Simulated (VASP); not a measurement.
# NiO (P4/mmm) in VASP: single point with PBE

Aim: the single point of NiO with PBE.

Everything below comes from runs of VASP 6.6.1. Logs are shortened: lines on timing, memory, paths and dates and some standing lists are left out, and cuts for length are marked.

## (1) The cell of the first run

Symmetry: P4/mmm, No. 123, tetragonal system. The conventional cell has a = 2.688 Å, b = 2.688 Å, c = 3.240 Å, α = 90.00°, β = 90.00°, γ = 90.00°. Ni (site symmetry 4/mmm) has 4 O at 1.90 Å within 2.5 Å. O (site symmetry 4/mmm) has 4 Ni at 1.90 Å within 2.5 Å.

The cell was generated, and may not be a known phase.

## (2) Single point, PBE

Input file INCAR:

```
PREC = Accurate ; ENCUT = 700
EDIFF = 1E-6 ; ISMEAR = 0
SIGMA = 0.1 ; LREAL = False
LASPH = True ; NELM = 120
ALGO = Normal ; ISIF = 2
LWAVE = False ; LCHARG = False
GGA = PE ; NBANDS = 19
GGA_COMPAT = False
```

Input file KPOINTS:

```
Automatic mesh
0
Gamma
  20 20 18
```

Input file POSCAR:

```
NiO
1.0
    2.6878338147      0.0000000000      0.0000000000
    0.0000000000      2.6878338147      0.0000000000
    0.0000000000      0.0000000000      3.2395908856
Ni O
1 1
Direct
    0.0000000000      0.0000000000      0.5000000000
    0.5000000000      0.5000000000      0.5000000000
```

Potentials or basis: VASP PAW PBE potentials, release 64 (Ni_sv_GW, O).

Launch:

```sh
$ cat potpaw_PBE.64/Ni_sv_GW/POTCAR potpaw_PBE.64/O/POTCAR > POTCAR
$ mpirun -np 1 vasp_std > vasp.out
```

OUTCAR:

```text
PREC = Accurate
   ENCUT = 700
   EDIFF = 1E-6
   ISMEAR = 0
   LREAL = False
   LASPH = True
   NELM = 120
   ISIF = 2
   GGA = PE

 ion  position               nearest neighbor table
   1  0.000  0.000  0.500-   2 1.90   2 1.90   2 1.90   2 1.90
   2  0.500  0.500  0.500-   1 1.90   1 1.90   1 1.90   1 1.90

  LATTYP: Found a simple tetragonal cell.
 ALAT       =     2.6878338147
 C/A-ratio  =     1.2052794588

  Lattice vectors:

 A1 = (   2.6878338147,   0.0000000000,   0.0000000000)
 A2 = (   0.0000000000,   2.6878338147,   0.0000000000)
 A3 = (   0.0000000000,   0.0000000000,   3.2395908856)

Analysis of symmetry for initial positions (statically):
=====================================================================
 Subroutine PRICEL returns:
 Original cell was already a primitive cell.

 Routine SETGRP: Setting up the symmetry group for a
 simple tetragonal supercell.

 Subroutine GETGRP returns: Found 16 space group operations
 (whereof 16 operations were pure point group operations)
 out of a pool of 16 trial point group operations.

The static configuration has the point symmetry D_4h.

Analysis of symmetry for dynamics (positions and initial velocities):
=====================================================================
 Subroutine PRICEL returns:
 Original cell was already a primitive cell.

 Routine SETGRP: Setting up the symmetry group for a
 simple tetragonal supercell.

 Subroutine GETGRP returns: Found 16 space group operations
 (whereof 16 operations were pure point group operations)
 out of a pool of 16 trial point group operations.

The dynamic configuration has the point symmetry D_4h.

 Subroutine INISYM returns: Found 16 space group operations
 (whereof 16 operations are pure point group operations),
 and found     1 'primitive' translations

----------------------------------------------------------------------------------------

                                     Primitive cell

  volume of cell :      23.4043

  direct lattice vectors                    reciprocal lattice vectors
     2.687833815  0.000000000  0.000000000     0.372046811  0.000000000  0.000000000
     0.000000000  2.687833815  0.000000000     0.000000000  0.372046811  0.000000000
     0.000000000  0.000000000  3.239590886     0.000000000  0.000000000  0.308680952

  length of vectors
     2.687833815  2.687833815  3.239590886     0.372046811  0.372046811  0.308680952

  position of ions in fractional coordinates (direct lattice)
     0.000000000  0.000000000  0.500000000
     0.500000000  0.500000000  0.500000000

  ion indices of the primitive-cell ions
   primitive index   ion index
                 1           1
                 2           2

----------------------------------------------------------------------------------------

 KPOINTS: Automatic mesh

Automatic generation of k-mesh.
 Grid dimensions read from file:
 generate k-points for:   20   20   18

 Generating k-lattice:

  Cartesian coordinates                     Fractional coordinates (reciprocal lattice)
     0.018602341  0.000000000  0.000000000     0.050000000  0.000000000  0.000000000
     0.000000000  0.018602341  0.000000000     0.000000000  0.050000000  0.000000000
     0.000000000  0.000000000  0.017148942     0.000000000  0.000000000  0.055555556

  Length of vectors
     0.018602341  0.018602341  0.017148942

  Shift w.r.t. Gamma in fractional coordinates (k-lattice)
     0.000000000  0.000000000  0.000000000

 Subroutine IBZKPT returns following result:
 ===========================================

 Found    660 irreducible k-points:

 Following reciprocal coordinates:
            Coordinates               Weight
  0.000000  0.000000  0.000000      1.000000
  0.050000  0.000000  0.000000      4.000000
  0.100000  0.000000  0.000000      4.000000
  0.150000  0.000000  0.000000      4.000000
  0.200000  0.000000  0.000000      4.000000
  0.250000  0.000000  0.000000      4.000000
[... 16 lines left out ...]
  0.150000  0.100000  0.000000      8.000000
  0.200000  0.100000  0.000000      8.000000
 [... further k-points ...]
   k-points           NKPTS =    660   k-points in BZ     NKDIM =    660   number of bands    NBANDS=     19
   number of dos      NEDOS =    301   number of ions     NIONS =      2
   total plane-waves  NPLWV =  16128
   dimension x,y,z NGX =    24 NGY =   24 NGZ =   28
   dimension x,y,z NGXF=    48 NGYF=   48 NGZF=   56
   ions per type =               1   1
   NGX,Y,Z   is equivalent  to a cutoff of  14.84, 14.84, 14.37 a.u.
   NGXF,Y,Z  is equivalent  to a cutoff of  29.69, 29.69, 28.74 a.u.
 SYSTEM =  unknown system
   PREC   = accura    normal or accurate (medium, high low for compatibility)
   ISTART =      0    job   : 0-new  1-cont  2-samecut
   ICHARG =      2    charge: 1-file 2-atom 10-const
   ISPIN  =      1    spin polarized calculation?
   LNONCOLLINEAR =      F non collinear calculations
   LSORBIT =      F    spin-orbit coupling
   LASPH  =      T    aspherical Exc in radial PAW
   ENCUT  =  700.0 eV  51.45 Ry    7.17 a.u.   5.80  5.80  6.99*2*pi/ulx,y,z
   NELM   =    120;   NELMIN=  2; NELMDL= -5     # of ELM steps
   EDIFF  = 0.1E-05   stopping-criterion for ELM
   LREAL  =      F    real-space projection
   EDIFFG = 0.1E-04   stopping-criterion for IOM
   NSW    =      0    number of steps for IOM
   IBRION =     -1    ionic relax: 0-MD 1-quasi-New 2-CG
   NFREE  =      0    steps in history (QN), initial steepest desc. (CG)
   ISIF   =      2    stress and relaxation
   ISYM   =      2    0-nonsym 1-usesym 2-fastsym
   POTIM  = 0.5000    time-step for ionic-motion
   TEBEG  =    0.0;   TEEND  =   0.0 temperature during run
   PSTRESS=    0.0 pullay stress
   NELECT =      24.0000    total number of electrons
   NUPDOWN=      -1.0000    fix difference up-down
   EMIN   =  10.00;   EMAX   =-10.00  energy-range for DOS
   EFERMI =   0.00;   METHOD = LEGACY
   ISMEAR =     0;   SIGMA  =   0.10  broadening in eV -4-tet -1-fermi 0-gaus
   EFERMI_NEDOS =   21; number of points for ismear=-14 and -15
   IALGO  =     38    algorithm
   IMIX   =      4    mixing-type and parameters
     AMIX     =   0.40;   BMIX     =  1.00
     AMIX_MAG =   1.60;   BMIX_MAG =  1.00
  volume/ion in A,a.u.               =      11.70        78.97
  Fermi-wavevector in a.u.,A,eV,Ry     =   1.650873  3.119697 37.081054  2.725381
  Thomas-Fermi vector in A             =   2.739748
   LORBIT       =      0    0 simple, 1 ext, 2 COOP (PROOUT), +10 PAW based schemes
   GGA     = PE    functional components
   LHFCALC =     F    Hartree Fock is set to
   AEXX    =    0.0000 exact exchange contribution
   IVDW    =     0    specifies the selected vdW correction
   LEPSILON=     F    determine dielectric tensor
   LRPA    =     F    only Hartree local field effects (RPA)
 non-spin polarized calculation
 Gauss-broadening in eV      SIGMA  =   0.10
  energy-cutoff  :      700.00
  volume of cell :       23.40
 maximum number of plane-waves:      1024
 NGX is ok and might be reduce to    24
   NGX = 11   NGY = 11   NGZ = 13

 number of electron      24.0000008 magnetization

 Free energy of the ion-electron system (eV)
  ---------------------------------------------------
  ext. energy  EPLUGINS =         0.00000000
  ---------------------------------------------------
  free energy    TOTEN  =       -12.30270119 eV

  energy without entropy =      -12.28916510  energy(sigma->0) =      -12.29593315

 E-fermi :   3.9775     XC(G=0): -11.1524

 val. band max:        3.9768289697   @ k =   0.3500   0.0500   0.3333
 cond. band min:       3.9784273128   @ k =   0.5000   0.1500   0.3889
 fundamental gap:      0.0015983430
 Fermi energy:         3.9774562749

 k-point     1 :       0.0000    0.0000    0.0000
  band No.  band energies     occupation
      1     -99.2303      2.00000
      2     -59.9266      2.00000
      3     -59.9266      2.00000
      4     -59.0105      2.00000
      5     -16.1704      2.00000
      6       0.4020      2.00000
[... 11 lines left out ...]
     18      23.8868      0.00000
     19      23.8868      0.00000

 k-point     2 :       0.0500    0.0000    0.0000
  band No.  band energies     occupation
      1     -99.2302      2.00000
      2     -59.9280      2.00000
      3     -59.9265      2.00000
      4     -59.0105      2.00000
      5     -16.1465      2.00000
      6       0.1220      2.00000
[... 11 lines left out ...]
     18      23.8727      0.00000
     19      23.9258      0.00000

 k-point     3 :       0.1000    0.0000    0.0000
  band No.  band energies     occupation
      1     -99.2300      2.00000
      2     -59.9320      2.00000
      3     -59.9261      2.00000
      4     -59.0102      2.00000
      5     -16.0761      2.00000
      6      -0.4631      2.00000
[... 11 lines left out ...]
     18      23.8262      0.00000
     19      24.0639      0.00000

 k-point     4 :       0.1500    0.0000    0.0000
  band No.  band energies     occupation
      1     -99.2295      2.00000
      2     -59.9381      2.00000
      3     -59.9254      2.00000
      4     -59.0096      2.00000
      5     -15.9637      2.00000
      6      -1.1251      2.00000
[... 11 lines left out ...]
     18      23.7363      0.00000
     19      24.3209      0.00000

 k-point     5 :       0.2000    0.0000    0.0000
  band No.  band energies     occupation
      1     -99.2288      2.00000
      2     -59.9458      2.00000
      3     -59.9246      2.00000
      4     -59.0090      2.00000
      5     -15.8170      2.00000
      6      -1.8150      2.00000
[... 11 lines left out ...]
     18      23.5898      0.00000
     19      24.6882      0.00000
[... 334 lines left out ...]
      2     -59.9820      2.00000
      3     -59.9218      2.00000
      4     -59.0060      2.00000
      5     -15.0259      2.00000
      6      -4.3359      2.00000
[... 11 lines left out ...]
     18      21.9190      0.00000
     19      26.0534      0.00000

 k-point    22 :       0.1000    0.1000    0.0000
  band No.  band energies     occupation
      1     -99.2296      2.00000
      2     -59.9316      2.00000
      3     -59.9312      2.00000
      4     -59.0097      2.00000
      5     -15.9876      2.00000
      6      -0.9274      2.00000
[... 11 lines left out ...]
     18      22.3380      0.00000
     19      25.4914      0.00000

 k-point    23 :       0.1500    0.1000    0.0000
  band No.  band energies     occupation
      1     -99.2291      2.00000
      2     -59.9375      2.00000
      3     -59.9307      2.00000
      4     -59.0092      2.00000
      5     -15.8824      2.00000
      6      -1.4487      2.00000
[... 11 lines left out ...]
     18      21.9651      0.00000
     19      25.9139      0.00000

 k-point    24 :       0.2000    0.1000    0.0000
  band No.  band energies     occupation
      1     -99.2285      2.00000
      2     -59.9452      2.00000
      3     -59.9298      2.00000
      4     -59.0086      2.00000
      5     -15.7455      2.00000
      6      -2.0153      2.00000
[... 11 lines left out ...]
     18      21.8680      0.00000
     19      26.0813      0.00000

 [... further k-points ...]

------------------------ aborting loop because EDIFF is reached ----------------------------------------

  FORCE on cell =-STRESS in cart. coord.  units (eV):
  Direction    XX          YY          ZZ          XY          YZ          ZX
  --------------------------------------------------------------------------------------
  -------------------------------------------------------------------------------------
  Total       -0.0198700     -0.0198700     -0.0715969      0.0000000      0.0000000      0.0000000
  in kB       -1.3602310     -1.3602310     -4.9012862      0.0000000      0.0000000      0.0000000
  external PRESSURE =      -2.5405827 kB  Pullay stress =       0.0000000 kB

 VOLUME and BASIS-vectors are now :
 -----------------------------------------------------------------------------
  energy-cutoff  :      700.00
  volume of cell :       23.40
      direct lattice vectors                 reciprocal lattice vectors
     2.687833815  0.000000000  0.000000000     0.372046811  0.000000000  0.000000000
     0.000000000  2.687833815  0.000000000     0.000000000  0.372046811  0.000000000
     0.000000000  0.000000000  3.239590886     0.000000000  0.000000000  0.308680952

 POSITION                                       TOTAL-FORCE (eV/Angst)
 -----------------------------------------------------------------------------------
      0.00000      0.00000      1.61980         0.000000      0.000000      0.000000
      1.34392      1.34392      1.61980         0.000000      0.000000      0.000000
 -----------------------------------------------------------------------------------
    total drift:                                0.000000      0.000000     -0.000000

  FREE ENERGIE OF THE ION-ELECTRON SYSTEM (eV)
  ---------------------------------------------------
  free  energy   TOTEN  =       -12.3027011900 eV

  energy  without entropy=      -12.2891651014  energy(sigma->0) =      -12.29593315
```

It took 8.5 min on 1 thread of AMD EPYC 7R43 (Zen 3), shared host; peak memory 0.58 GiB.

Results:

```
Free energy            : -12.3027 eV
Pressure               : -0.3 GPa
Band gap on the k mesh : zero (bands 12 and 13 overlap by 1.43 eV)
```

Caveat: the run has no spin polarisation; semilocal functionals often make such compounds metallic where correlation or magnetic order opens a gap, which also shifts bond lengths. Spin polarisation is off, so any magnetic state and its effect on volume and gap are missing.
